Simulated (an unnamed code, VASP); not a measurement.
# Two plane-wave programs on SnTe

```
Te Sn
1.0
     0.00000    3.17172    3.17172
     3.17172    0.00000    3.17172
     3.17172    3.17172    0.00000
Te Sn
1 1
Direct
  0.50000 0.50000 0.50000
  0.00000 0.00000 0.00000
```

Alike in both runs: task single point; functional r2SCAN; k mesh 7 × 7 × 7; occupations fermi-dirac, width 0.05 eV; no spin polarisation.

```csv
,VASP,unnamed code
version,VASP 6.6.1,unnamed code
potentials or method,"VASP PAW PBE potentials, release 64 (Te, Sn_d)",unnamed-code PAW
plane-wave cutoff (eV),520,500
valence electrons in the cell,20,30
```

```tsv
	VASP	unnamed code	unnamed code less VASP
pressure (GPa)	0.6	0.6	-0.01
```

VASP's potentials were made for PBE, not for r2SCAN. VASP's potentials hold 20 valence electrons a cell and the unnamed code's 30, so a difference there can come from the potentials and not from the codes.

Neither program's run includes spin-orbit coupling.

Run times:

|  | VASP | unnamed code |
| --- | --- | --- |
| wall time | not given | 3 s |
| run on | 1 core | 2 threads |
| processor | Intel Xeon Platinum 8488C (Sapphire Rapids) | Arm Neoverse V1 |
| launch command | `mpirun -np 1 vasp_std > vasp.out` | `dft run input.yaml --threads 2 --pin off --max-ram 5632MiB --backend cpu --events-out ev --progress --plain --runs-dir out` |

Each time is that of a single run on a host shared with other jobs, which can slow it. A time includes anything else that the run computed. The unnamed code was a development build.
